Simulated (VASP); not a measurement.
Input of a VASP 6.6.1 run:

Contents of INCAR:

```
SYSTEM = Cr
PREC     = Accurate       ! precision mode
ENCUT    = 520            ! plane-wave cutoff, eV
EDIFF    = 1E-6           ! SCF threshold, eV
ISMEAR   = -1             ! smearing method
SIGMA    = 0.1            ! smearing width, eV
LREAL    = .False.        ! projectors in reciprocal space
LASPH    = .True.         ! aspherical terms in the spheres
NELM     = 100            ! most SCF steps
ALGO     = Normal         ! electronic algorithm
ISIF     = 2              ! what is computed and relaxed
LWAVE    = .False.        ! write WAVECAR
LCHARG   = .True.         ! write CHGCAR
LELF     = .True.         ! ELF
LVHAR    = .True.       
NBANDS   = 25             ! bands
```

File KPOINTS:

```
regular mesh
0
Gamma
  10 10 16
  0 0 0
```

Contents of POSCAR:

```
Cr
1.0
    4.2593827668      0.0000000000      0.0000000000
   -2.1296913834      3.6887336805      0.0000000000
    0.0000000000      0.0000000000      2.2879890666
Cr
3
Direct
    1.0000000000      0.0000000000      0.0000000000
    0.3333333333      0.6666666667      0.5000000000
    0.6666666667      0.3333333333      0.5000000000
```

Potentials or basis: VASP PAW LDA potentials, release 64 (Cr_pv).

The run is started by

```bash
$ cat potpaw_LDA.64/Cr_pv/POTCAR > POTCAR
$ mpirun -np 1 vasp_std > vasp.out
```

(1) Estimate the band gap on the k mesh.

(2) What does it give for the pressure?

Results:

(1) zero (bands 18 and 19 overlap by 0.81 eV).

(2) -17.9 GPa.

Caveat: the cell stands under tension; the run has no spin polarisation.

Timing: the LDA single point behind this (3 atoms in its input) needed 2.4 min on one MPI rank of AMD EPYC 7R43 (Zen 3). The host was shared with other jobs, which can slow a run.
